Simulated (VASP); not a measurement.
# In2O3: single point with PBE

Crystal: In2O3.

```
In O
1.0
     2.78755    1.60939    4.80383
    -2.78755    1.60939    4.80383
     0.00000   -3.21878    4.80383
In O
4 6
Direct
  0.35720 0.35720 0.35720
  0.14280 0.14280 0.14280
  0.64280 0.64280 0.64280
  0.85720 0.85720 0.85720
  0.54651 0.95349 0.25000
  0.25000 0.54651 0.95349
  0.95349 0.25000 0.54651
  0.45349 0.04651 0.75000
  0.75000 0.45349 0.04651
  0.04651 0.75000 0.45349
```

This cell differs from its parent crystal: engineering shear strain xy +0.0000, normal strain along z -0.0233.

```yaml
Program: VASP 6.6.1
Task: single point
Functional: PBE
Potentials_or_basis: VASP PAW PBE potentials, release 64 (In_d, O)
Cutoff: 600 eV
k_mesh: 6 × 6 × 6
Occupations: gaussian, width 0.05 eV
Spin: no spin polarisation
Dipole_correction: no
Further_INCAR_settings: ALGO = Normal; EDIFF = 1e-06; NBANDS = 55
```

```yaml
Pressure: 3.8 GPa
Largest_force: 0.229 eV/Å
Band_gap_on_the_k_mesh: 1.08 eV (least direct gap 1.19 eV)
```

Forces on the atoms (eV/Å):
```
In   0.000  0.000  0.229
In   0.000  0.000 -0.229
In   0.000  0.000 -0.229
In   0.000  0.000  0.229
O    0.038  0.000  0.000
O   -0.019  0.033  0.000
O   -0.019 -0.033  0.000
O   -0.038  0.000  0.000
O    0.019 -0.033  0.000
O    0.019  0.033  0.000
```

Stress tensor (GPa, compression positive):
```
2.74 0.00 0.00
0.00 2.74 0.00
0.00 0.00 5.99
```

Levels at points of the mesh, in eV from the valence-band top:
```tsv
k point	band 40	band 41	band 42	band 43	band 44	band 45	band 46	band 47	band 48	band 49
(0.00, 0.00, 0.00)	-0.35	-0.25	-0.25	-0.11	-0.11	1.08	5.37	6.06	6.95	8.97
(0.50, 0.00, 0.00)	-0.91	-0.70	-0.70	-0.06	-0.06	4.76	4.76	5.69	5.69	8.23
(0.50, 0.50, 0.00)	-0.86	-0.57	-0.32	-0.09	-0.05	4.99	5.29	6.23	6.26	7.23
(0.50, 0.50, 0.50)	-1.07	-0.24	-0.24	-0.24	-0.24	4.24	4.24	6.89	6.89	8.16
```

Wall time 5.9 min on 1 thread of AMD EPYC 9755 128-Core Processor, on a shared host, peak memory 0.39 GiB.

Caveat: the cell differs from its parent crystal (engineering shear strain xy +0.0000, normal strain along z -0.0233); the cell stands under pressure; spin-orbit coupling is left out, which moves the levels of the heavy elements. A k mesh can miss the band edges.
